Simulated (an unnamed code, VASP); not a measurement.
# RbCdCO3F in VASP and in the unnamed code

```
CELL_PARAMETERS angstrom
5.07677 0.00000 0.00000
-2.53838 4.39661 0.00000
0.00000 0.00000 4.54341
ATOMIC_POSITIONS crystal
Rb 0.00000 0.00000 0.00000
Cd 0.66667 0.33333 0.50000
C 0.33333 0.66667 0.50000
O 0.18704 0.37408 0.50000
O 0.18704 0.81296 0.50000
O 0.62592 0.81296 0.50000
F 0.66667 0.33333 0.00000
```

Alike in both runs: functional PBEsol; k mesh 6 × 6 × 6; occupations gaussian, width 0.02 eV; no spin polarisation.

The unnamed code relaxed the structure, and its values are those at the end. VASP's run is a single point on that final structure, the one shown.

|  | VASP | unnamed code |
| --- | --- | --- |
| version | VASP 6.6.1 | unnamed code |
| potentials or method | VASP PAW PBE potentials, release 64 (Rb_sv, Cd_sv_GW, C, O, F) | scalar-relativistic, plane waves, PAW |
| plane-wave cutoff (eV) | 700 | 420 |
| valence electrons in the cell | 58 | 58 |

The unnamed code gave:

* gap on the k mesh at the Fermi level (eV): 1.70
* least direct gap on the mesh (eV): 1.71
* pressure (GPa): 0.0
* rms of the force components (eV/Å): 0.000

Q: What did VASP give for the same quantities?

A: gap on the k mesh at the Fermi level (eV): 1.70; least direct gap on the mesh (eV): 1.71; pressure (GPa): 0.4; rms of the force components (eV/Å): 0.112.

VASP's potentials were made for PBE, not for PBEsol.

Time and hardware:

- unnamed code: 47 s of wall time on 2 threads of an Intel Xeon Platinum 8259CL (Skylake/Cascade Lake), started by `dft run input.yaml --threads 2 --pin off --max-ram 5120MiB --backend cpu --events-out ev --progress --plain --runs-dir out`.

Each run was timed once on a host shared with other jobs, which can slow it. The unnamed code's time covers its whole relaxation, of 9 steps. The unnamed code was a development build.
